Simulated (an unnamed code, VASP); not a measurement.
LiF in VASP and in the unnamed code

INCAR

```
SYSTEM = LiF
PREC = Accurate ; ENCUT = 520
EDIFF = 1E-6 ; ISMEAR = -5
SIGMA = 0.02 ; LREAL = .False.
LASPH = .True. ; NELM = 80
ALGO = Normal ; ISIF = 2
LWAVE = .False. ; LCHARG = .False.
GGA = CA ; NBANDS = 24
```

KPOINTS

```
Automatic mesh
0
Gamma
  9 9 4
  0 0 0
```

The input POSCAR:

```
LiF
1.0
    3.0485858020      0.0000000000      0.0000000000
   -1.5242929010      2.6401527501      0.0000000000
    0.0000000000      0.0000000000      7.4660140382
Li F
3 3
Direct
    0.0000000000      0.0000000000     -0.0000128038
    0.3333333333      0.6666666667      0.3333205295
    0.6666666667      0.3333333333      0.6666538629
    0.0000000000      0.0000000000      0.2500128038
    0.3333333333      0.6666666667      0.5833461371
    0.6666666667      0.3333333333      0.9166794705
```

Input for the unnamed code:

```yaml
crystal:
  lattice:
    - [3.048585802, 0.0, 0.0]
    - [-1.524292901, 2.6401527501, 0.0]
    - [0.0, 0.0, 7.4660140382]
  atoms:
    - { symbol: Li, position: [0.0, 0.0, -1.28038e-05] }
    - { symbol: F, position: [0.0, 0.0, 0.2500128038] }
    - { symbol: Li, position: [0.3333333333, 0.6666666667, 0.3333205295] }
    - { symbol: F, position: [0.3333333333, 0.6666666667, 0.5833461371] }
    - { symbol: Li, position: [0.6666666667, 0.3333333333, 0.6666538629] }
    - { symbol: F, position: [0.6666666667, 0.3333333333, 0.9166794705] }
kpoints:
  mp_grid: { grid: [9, 9, 4] }
hamiltonian:
  xc: lda
scf:
  occupations: { method: tetrahedron }
output:
  forces: true
  eigenvalues: true
  stress: true
```

Alike in both runs: task single point; functional LDA; k mesh 9 × 9 × 4; occupations tetrahedron; no spin polarisation.

|  | VASP | unnamed code |
| --- | --- | --- |
| version | VASP 6.6.1 | unnamed code |
| potentials or method | VASP PAW LDA potentials, release 64 (Li_sv, F) | scalar-relativistic, plane waves, PAW |
| plane-wave cutoff (eV) | 520 | 420 |
| valence electrons in the cell | 30 | 30 |

VASP gave:

- gap on the k mesh at the Fermi level (eV): 7.52

Question: Which values does the unnamed code return?

Answer: gap on the k mesh at the Fermi level (eV): 7.53.

LDA's correlation is that of Perdew and Zunger in VASP and of Perdew and Wang (1992) in the unnamed code. The unnamed code's warnings: band table not solved further, tetrahedron derivatives may miss energy slope.

Noted on VASP's run: the cutoff is under 1.25 times that of the potentials, so the pressure is a little rough.

How long it took:

- unnamed code: 4.7 s of wall time on 1 thread of an Arm Neoverse V1, started by `dft run input.yaml --threads 1 --pin off --max-ram 2560MiB --backend cpu --events-out ev --progress --plain --runs-dir out`.

Each run was timed once on a host shared with other jobs, which can slow it. A time includes anything else that the run computed. The unnamed code was a development build.
